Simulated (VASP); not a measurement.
Here is a VASP 6.6.1 calculation.

Contents of INCAR:

```
SYSTEM = CdSe
  PREC = Accurate
  ENCUT = 520
  EDIFF = 1E-7
  ISMEAR = -1
  SIGMA = 0.05
  LREAL = .FALSE.
  LASPH = .TRUE.
  NELM = 100
  ALGO = Normal
  ISIF = 2
  LWAVE = .FALSE.
  LCHARG = .FALSE.
  GGA = PE
  NBANDS = 26
```

File KPOINTS:

```
Automatic mesh
0
G
  4 4 2
  0 0 0
```

POSCAR

```
CdSe
1.0
    4.3000000000      0.0000000000      0.0000000000
   -2.1500000000      3.7239092363      0.0000000000
    0.0000000000      0.0000000000      7.0200000000
Cd Se
2 2
Direct
    0.6666666667      0.3333333333      0.5000000000
    0.3333333333      0.6666666667      0.0000000000
    0.6666666667      0.3333333333      0.8850000000
    0.3333333333      0.6666666667      0.3850000000
```

Potentials or basis: VASP PAW PBE potentials, release 64 (Cd, Se).

The run is started by

```bash
$ cat potpaw_PBE.64/Cd/POTCAR potpaw_PBE.64/Se/POTCAR > POTCAR
$ mpirun -np 1 vasp_std > vasp.out
```

(1) Estimate the largest force.

(2) What does it give for the band gap on the k mesh?

(3) Predict the pressure.

Answers

(1) 0.307 eV/Å.

(2) 0.70 eV.

(3) 3.4 GPa.

Caveat: the k points lie up to 0.45 Å⁻¹ apart; semilocal functionals underestimate gaps, and a narrow one can read as zero.

Cost: the PBE single point behind this (4 atoms in its input) took 24 s of wall time on one MPI rank of Intel Xeon Platinum 8488C (Sapphire Rapids). The host was shared, so the time is rough.
